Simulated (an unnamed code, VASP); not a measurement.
BP in VASP and in the unnamed code

INCAR

```
SYSTEM = BP
ALGO = Normal ; EDIFF = 1E-6
ENCUT = 500 ; GGA = PE
GGA_COMPAT = .False. ; ISIF = 2
ISMEAR = 0 ; LASPH = .True.
LCHARG = .False. ; LREAL = .False.
LWAVE = .False. ; NBANDS = 11
NELM = 120 ; PREC = Accurate
SIGMA = 0.01
```

The input KPOINTS:

```
k-points
0
Gamma
  5 5 5
  0 0 0
```

POSCAR

```
BP
1.0
    0.0000000000      2.2690000000      2.2690000000
    2.2690000000      0.0000000000      2.2690000000
    2.2690000000      2.2690000000      0.0000000000
B P
1 1
Direct
    0.0040046005      0.0094848420     -0.0149018453
    0.2486023745      0.2466897419      0.2552008211
```

Input for the unnamed code:

```yaml
crystal:
  lattice:
    - [0.0, 2.269, 2.269]
    - [2.269, 0.0, 2.269]
    - [2.269, 2.269, 0.0]
  atoms:
    - { symbol: B, position: [0.004004600509993705, 0.009484841997854584, -0.014901845283055987] }
    - { symbol: P, position: [0.24860237454563291, 0.24668974188063578, 0.2552008211404623] }
basis:
  ecutwfc: 476.19925930478996
  xc_grid: 1
kpoints:
  mp_grid:
    grid: [5, 5, 5]
hamiltonian:
  xc: pbe
scf:
  max_iter: 60
  occupations:
    method: fixed
output:
  forces: true
```

Alike in both runs: task single point; functional PBE; k mesh 5 × 5 × 5; no spin polarisation.

|  | VASP | unnamed code |
| --- | --- | --- |
| version | VASP 6.6.1 | unnamed code |
| potentials or method | VASP PAW PBE potentials, release 64 (B, P), cutoff 500 eV | plane waves, PAW |
| occupations | gaussian, width 0.01 eV | fixed |
| valence electrons in the cell | 8 | 8 |

|  | VASP | unnamed code | unnamed code less VASP |
| --- | --- | --- | --- |
| rms of the force components (eV/Å) | 0.661 | 0.664 | +0.0025 |

Atom by atom the forces differ by 0.002 eV/Å (rms over components).

The k mesh is coarse, so the values compare programs but aren't converged.
